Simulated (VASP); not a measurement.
# Ta2C in VASP: further runs, part 2 of 2

VASP 6.6.1. Earlier steps stand in the parts before.

## Step 4: Single point, PBEsol

Contents of INCAR:

```
SYSTEM = Ta2C
PREC = Accurate ; ENCUT = 520
EDIFF = 1E-6 ; ISMEAR = 0
SIGMA = 0.1 ; LREAL = .False.
LASPH = .True. ; NELM = 80
ALGO = Normal ; ISIF = 2
LWAVE = .False. ; LCHARG = .True.
GGA = PS ; LELF = .True.
LVHAR = .True. ; NBANDS = 20
```

Contents of KPOINTS:

```
Automatic mesh
0
Gamma
  6 6 4
  0 0 0
```

Contents of POSCAR:

```
Ta2C
1.0
    3.1269953695      0.0278657459      0.0245225195
   -1.5393652409      2.6471422471     -0.0113915460
    0.0390541105      0.0015993642      4.9840500141
Ta C
2 1
Direct
    0.3181010407      0.6533369423      0.2528364193
    0.6458859567      0.2960974728      0.7394656542
    0.0036776188     -0.0083256325     -0.0027342063
```

Started as:

```sh
$ cat potpaw_PBE.64/Ta_pv/POTCAR potpaw_PBE.64/C/POTCAR > POTCAR
$ mpirun -np 1 vasp_std > vasp.out
```

It took 56 s on 1 thread of Intel Xeon 6455B, shared host; peak memory 0.2 GiB.

Results (log left out):

- Free energy: -36.6377 eV
- Pressure: -4.9 GPa
- Largest force: 1.040 eV/Å
- Band gap on the k mesh: zero (band 13 reaches 6.62 eV, above the bottom of band 14 at 6.38 eV)

Forces on the atoms (eV/Å):
```
Ta   0.296  0.050 -0.372
Ta   0.420  0.700  0.463
C   -0.715 -0.750 -0.091
```

Stress tensor (GPa, compression positive):
```
-6.28 -2.07 -1.37
-2.07 -0.73 -1.21
-1.37 -1.21 -7.69
```

Levels at points of the mesh, in eV from the Fermi level:
| k point | band 11 | band 12 | band 13 | band 14 | band 15 | band 16 |
| --- | --- | --- | --- | --- | --- | --- |
| (0.00, 0.00, 0.00) | -3.13 | -0.15 | 0.22 | 0.71 | 1.06 | 1.32 |
| (0.50, 0.00, 0.00) | -3.62 | -1.88 | -0.36 | 2.66 | 3.55 | 4.58 |
| (0.00, 0.50, 0.00) | -3.65 | -1.78 | -0.33 | 3.23 | 3.46 | 4.54 |
| (0.50, 0.50, 0.00) | -3.61 | -1.84 | -0.04 | 2.88 | 3.49 | 4.61 |
| (0.00, 0.00, 0.50) | -2.06 | -1.51 | -0.48 | -0.03 | 2.90 | 2.92 |
| (0.50, 0.00, 0.50) | -2.61 | -1.26 | -1.08 | 1.05 | 1.62 | 4.33 |
| (0.00, 0.50, 0.50) | -2.42 | -1.10 | -1.06 | 1.24 | 1.53 | 4.39 |
| (0.50, 0.50, 0.50) | -2.48 | -1.28 | -0.92 | 1.06 | 1.45 | 4.24 |

Caveat: the k points lie up to 0.39 Å⁻¹ apart; the PAW data sets were made with another functional, which shifts forces and pressure a little; spin-orbit coupling is left out, which moves the levels of the heavy elements.

## Step 5: Single point, PBEsol

This run uses another cell than the first one, of 13.77 Å³/atom, 0.997 times its volume.

Contents of INCAR:

```
PREC = Accurate ; ENCUT = 520
EDIFF = 1E-6 ; ISMEAR = 0
SIGMA = 0.1 ; LREAL = F
LASPH = T ; NELM = 100
ALGO = Normal ; ISIF = 2
LWAVE = F ; LCHARG = T
GGA = PS ; LELF = T
LVHAR = T ; NBANDS = 20
```

Contents of KPOINTS:

```
regular mesh
0
Gamma
  15 15 8
```

Contents of POSCAR:

```
Ta2C
1.0
    3.1059007354      0.0000000000      0.0000000000
   -1.5529503677      2.6897889385      0.0000000000
    0.0000000000      0.0000000000      4.9464000000
Ta C
2 1
Direct
    0.3333333333      0.6666666667      0.2520100000
    0.6666666667      0.3333333333      0.7479900000
    0.0000000000      0.0000000000      0.0000000000
```

Started as:

```sh
$ cat potpaw_PBE.64/Ta_pv/POTCAR potpaw_PBE.64/C/POTCAR > POTCAR
$ mpirun -np 1 vasp_std > vasp.out
```

It took 1.8 min on 1 thread of Intel Xeon 6455B, shared host; peak memory 0.27 GiB.

The run converged. Its results:

```
Free energy            : -36.7021 eV
Pressure               : -2.6 GPa
Largest force          : 0.092 eV/Å
Band gap on the k mesh : zero (band 13 reaches 6.89 eV, above the bottom of band 14 at 6.11 eV)
```

Forces in eV/Å, atoms in the order of the input:
```
Ta   0.000  0.000  0.092
Ta   0.000  0.000 -0.092
C    0.000  0.000  0.000
```

Stress tensor (GPa, compression positive):
```
-2.45  0.00  0.00
 0.00 -2.45  0.00
 0.00  0.00 -3.02
```

Levels at points of the mesh, in eV from the Fermi level:
| k point | band 10 | band 11 | band 12 | band 13 | band 14 | band 15 | band 16 | band 17 |
| --- | --- | --- | --- | --- | --- | --- | --- | --- |
| (0.00, 0.00, 0.00) | -3.59 | -3.00 | -0.02 | 0.50 | 0.50 | 1.13 | 1.13 | 2.39 |
| (0.00, 0.00, 0.50) | -3.83 | -1.78 | -1.57 | -0.28 | -0.28 | 2.92 | 2.92 | 3.47 |

Caveat: the PAW data sets were made with another functional, which shifts forces and pressure a little; spin-orbit coupling is left out, which moves the levels of the heavy elements.

## Step 6: Single point, PBEsol

Contents of INCAR:

```
SYSTEM = Ta2C
PREC = Accurate ; ENCUT = 520
EDIFF = 1E-6 ; ISMEAR = 0
SIGMA = 0.1 ; LREAL = .FALSE.
LASPH = .TRUE. ; NELM = 60
ALGO = Normal ; ISIF = 2
LWAVE = .FALSE. ; LCHARG = .FALSE.
GGA = PS ; NBANDS = 20
```

Contents of KPOINTS:

```
regular mesh
0
G
  8 8 4
  0 0 0
```

Contents of POSCAR:

```
Ta2C
1.0
    3.1269953695      0.0278657459      0.0245225195
   -1.5393652409      2.6471422471     -0.0113915460
    0.0390541105      0.0015993642      4.9840500141
Ta C
2 1
Direct
    0.3181010407      0.6533369423      0.2528364193
    0.6458859567      0.2960974728      0.7394656542
    0.0036776188     -0.0083256325     -0.0027342063
```

Potentials or basis: VASP PAW PBE potentials, release 64 (Ta_pv, C).

Started as:

```sh
$ cat potpaw_PBE.64/Ta_pv/POTCAR potpaw_PBE.64/C/POTCAR > POTCAR
$ mpirun -np 1 vasp_std > vasp.out
```

OUTCAR:

```text
SYSTEM = Ta2C
   PREC = Accurate
   ENCUT = 520
   EDIFF = 1E-6
   ISMEAR = 0
   LREAL = .FALSE.
   LASPH = .TRUE.
   NELM = 60
   ISIF = 2
   GGA = PS

 ion  position               nearest neighbor table
   1  0.318  0.653  0.253-   3 2.17   3 2.17   3 2.24   2 2.97   2 3.02   2 3.06   2 3.08   2 3.13
                             2 3.16
   2  0.646  0.296  0.739-   3 2.15   3 2.21   3 2.26   1 2.97   1 3.02   1 3.06   1 3.08   1 3.13
                             1 3.16
   3  0.004  0.992  0.997-   2 2.15   1 2.17   1 2.17   2 2.21   1 2.24   2 2.26

  LATTYP: Found a triclinic cell.
 ALAT       =     3.1106927862
 B/A-ratio  =     2.3541019853
 C/A-ratio  =     0.9844145245
 COS(alpha) =     0.0004277760
 COS(beta)  =     0.4867971934
 COS(gamma) =     0.6402341735

  Lattice vectors:

 A1 = (   1.5876301286,   2.6750079930,   0.0131309735)
 A2 = (   4.6755713876,   2.7012743747,  -4.9463965211)
 A3 = (  -1.5393652409,   2.6471422471,  -0.0113915460)

Analysis of symmetry for initial positions (statically):
=====================================================================
 Subroutine PRICEL returns:
 Original cell was already a primitive cell.

 Routine SETGRP: Setting up the symmetry group for a
[... 169 lines left out ...]

 E-fermi :   6.3763     XC(G=0): -12.8703

 val. band max:        6.3733239637   @ k =   0.0000  -0.0000   0.5000
 cond. band min:       6.3944247671   @ k =  -0.0000   0.1250   0.5000
 fundamental gap:      0.0211008035
 Fermi energy:         6.3762718119

 k-point     1 :       0.0000    0.0000    0.0000
  band No.  band energies     occupation
      1     -28.4214      2.00000
      2     -27.7599      2.00000
      3     -27.7282      2.00000
      4     -27.6621      2.00000
      5     -27.6135      2.00000
      6     -27.5688      2.00000
[... 541 lines left out ...]
     19      11.9624      0.00000
     20      14.5813      0.00000

 [... further k-points ...]

------------------------ aborting loop because EDIFF is reached ----------------------------------------

  FORCE on cell =-STRESS in cart. coord.  units (eV):
  Direction    XX          YY          ZZ          XY          YZ          ZX
  --------------------------------------------------------------------------------------
  -------------------------------------------------------------------------------------
  Total       -1.5235615     -0.0881367     -1.9802868     -0.5507470     -0.2377222     -0.3661764
  in kB      -58.8661501     -3.4053533    -76.5127365    -21.2793213     -9.1849195    -14.1480304
  external PRESSURE =     -46.2614133 kB  Pullay stress =       0.0000000 kB

 VOLUME and BASIS-vectors are now :
 -----------------------------------------------------------------------------
  energy-cutoff  :      520.00
  volume of cell :       41.47
      direct lattice vectors                 reciprocal lattice vectors
     3.126995369  0.027865746  0.024522519     0.318167138  0.185009459 -0.002552469
    -1.539365241  2.647142247 -0.011391546    -0.003348308  0.375818359 -0.000094362
     0.039054111  0.001599364  4.984050014    -0.001573099 -0.000051313  0.200652384

 POSITION                                       TOTAL-FORCE (eV/Angst)
 -----------------------------------------------------------------------------------
     -0.00115      1.73874      1.26051         0.319788      0.077302     -0.476059
      1.59276      0.80299      3.69800         0.402134      0.682653      0.569701
     -1.47610      2.62680      4.95922        -0.721922     -0.759955     -0.093643
 -----------------------------------------------------------------------------------
    total drift:                                0.000136     -0.000123      0.000242

  FREE ENERGIE OF THE ION-ELECTRON SYSTEM (eV)
  ---------------------------------------------------
  free  energy   TOTEN  =       -36.6187126869 eV

  energy  without entropy=      -36.6154312276  energy(sigma->0) =      -36.61707196
```

stdout:

```text
POSCAR found type information on POSCAR TaC
 POSCAR found :  2 types and       3 ions
 scaLAPACK will be used
 -----------------------------------------------------------------------------
|                                                                             |
|                                                                             |
|     You enforced a specific xc type in the INCAR file but a different       |
|     I HOPE YOU KNOW WHAT YOU ARE DOING!                                     |
|                                                                             |
 -----------------------------------------------------------------------------

 LDA part: xc-table for (Slater+PW92), standard interpolation
 POSCAR, INCAR and KPOINTS ok, starting setup
 FFT: planning ... GRIDC
 FFT: planning ... GRID_SOFT
 FFT: planning ... GRID
 WAVECAR not read
 entering main loop
```

It used 61 s of CPU time on 1 thread of Intel Xeon 6455B, on a shared host.

Results:

| Item | Value |
| --- | --- |
| Free energy | -36.6187 eV |
| Pressure | -4.6 GPa |
| Largest force | 1.052 eV/Å |
| Band gap on the k mesh | zero (band 13 reaches 6.62 eV, above the bottom of band 14 at 6.23 eV) |

Forces in eV/Å, atoms in the order of the input:
```
Ta   0.320  0.077 -0.476
Ta   0.402  0.683  0.570
C   -0.722 -0.760 -0.094
```

Stress tensor (GPa, compression positive):
```
-5.89 -2.13 -1.41
-2.13 -0.34 -0.92
-1.41 -0.92 -7.65
```

Levels at points of the mesh, in eV from the Fermi level:
```
           k point  band 10  band 11  band 12  band 13  band 14  band 15  band 16  band 17
(0.00, 0.00, 0.00)    -3.21    -3.11    -0.13     0.24     0.74     1.08     1.34     1.96
(0.50, 0.00, 0.00)    -3.77    -3.59    -1.86    -0.33     2.69     3.57     4.60     5.06
(0.00, 0.50, 0.00)    -4.04    -3.62    -1.75    -0.31     3.25     3.48     4.56     5.12
(0.50, 0.50, 0.00)    -4.02    -3.58    -1.82    -0.02     2.91     3.51     4.63     5.02
(0.00, 0.00, 0.50)    -3.43    -2.04    -1.49    -0.46     0.00     2.92     2.94     3.11
(0.50, 0.00, 0.50)    -3.21    -2.58    -1.24    -1.05     1.08     1.64     4.35     4.73
(0.00, 0.50, 0.50)    -3.59    -2.39    -1.07    -1.04     1.27     1.55     4.41     4.82
(0.50, 0.50, 0.50)    -3.45    -2.45    -1.26    -0.89     1.09     1.47     4.26     4.80
```

Caveat: the PAW data sets were made with another functional, which shifts forces and pressure a little; spin-orbit coupling is left out, which moves the levels of the heavy elements.

## Step 7: Overview

| cell | k mesh | gap on the mesh (eV) | pressure (GPa) | largest force (eV/Å) |
| --- | --- | --- | --- | --- |
| a = 3.127, b = 3.062, c = 4.984 Å, angles 90.4, 89.1, 119.7°, 3 atoms | 4 × 4 × 2 | none | -5.3 | 1.12 |
| a = 3.127, b = 3.062, c = 4.984 Å, angles 90.4, 89.1, 119.7°, 3 atoms | 4 × 4 × 4 | none | -5.5 | 1.23 |
| a = 3.127, b = 3.062, c = 4.984 Å, angles 90.4, 89.1, 119.7°, 3 atoms | 6 × 6 × 4 | none | -4.9 | 1.04 |
| a = 3.106, b = 3.106, c = 4.946 Å, angles 90.0, 90.0, 120.0°, 3 atoms | 15 × 15 × 8 | none | -2.6 | 0.09 |
| a = 3.127, b = 3.062, c = 4.984 Å, angles 90.4, 89.1, 119.7°, 3 atoms | 8 × 8 × 4 | none | -4.6 | 1.05 |

Alike in all rows: task single point; level PBEsol; potentials or basis VASP PAW PBE potentials, release 64 (Ta_pv, C); no spin polarisation; cutoff (eV) 520; smearing gaussian 0.1 eV.

Caveats: some runs use coarse meshes; the PAW data sets were made with another functional, which shifts forces and pressure a little; spin-orbit coupling is left out, which moves the levels of the heavy elements.

Total energies depend on the potentials used, so only differences within one code and one set of settings carry meaning.
